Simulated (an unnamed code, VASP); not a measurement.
## Two plane-wave programs on Sc

File INCAR:

```
PREC = Accurate
ENCUT = 500
EDIFF = 1E-6
ISMEAR = -1
SIGMA = 0.1
LREAL = False
LASPH = True
NELM = 120
ALGO = Normal
ISIF = 2
LWAVE = False
LCHARG = True
GGA = CA
LELF = True
LVHAR = True
NBANDS = 18
GGA_COMPAT = False
```

The input KPOINTS:

```
Automatic mesh
0
Gamma
  12 12 7
```

POSCAR

```
Sc
1.0
    3.2269060027      0.0000000000      0.0000000000
   -1.6134530014      2.7945825740      0.0000000000
    0.0000000000      0.0000000000      5.0094253455
Sc
2
Direct
    0.3333333333      0.6666666667      0.2500000000
    0.6666666667      0.3333333333      0.7500000000
```

Input for the unnamed code:

```yaml
crystal:
  lattice:
    - [3.2269060027, 0.0, 0.0]
    - [-1.6134530014, 2.794582574, 0.0]
    - [0.0, 0.0, 5.0094253455]
  atoms:
    - { symbol: Sc, position: [0.3333333333, 0.6666666667, 0.25] }
    - { symbol: Sc, position: [0.6666666667, 0.3333333333, 0.75] }
hamiltonian:
  xc: lda
  pseudopotentials:
    kind: paw
    paw:
      Sc: "pseudopotentials/Sc.paw"
basis:
  ecutwfc: 420
  fft_grid_basis: typed
kpoints:
  mp_grid: { grid: [12, 12, 7], shift: [0, 0, 0] }
magnetization:
  spin_polarized: false
scf:
  occupations: { method: fermi_dirac, width: 0.1 }
  lower_state_search: "off"
output:
  stress: true
```

Alike in both runs: task single point; functional LDA; k mesh 12 × 12 × 7; occupations fermi-dirac, width 0.1 eV; no spin polarisation.

```csv
,VASP,unnamed code
version,VASP 6.6.1,unnamed code
potentials or method,"VASP PAW LDA potentials, release 64 (Sc_sv), cutoff 500 eV","plane waves (420 eV) with PAW, scalar-relativistic"
valence electrons in the cell,22,22
```

VASP gave:

* pressure (GPa): 0.1

Question: Estimate the unnamed code's values.

Answer: Pressure (GPa): 0.0.

LDA's correlation is that of Perdew and Zunger in VASP and of Perdew and Wang (1992) in the unnamed code.

Run times:

- unnamed code: 1.3 s of wall time on 2 threads of an Arm Neoverse V2, started by `dft run input.yaml --threads 2 --pin off --max-ram 5120MiB --backend cpu --events-out ev --progress --plain --runs-dir out`.

Each time is that of a single run on a host shared with other jobs, which can slow it. A time includes anything else that the run computed. The unnamed code was a development build. These times show the scale of the cost.
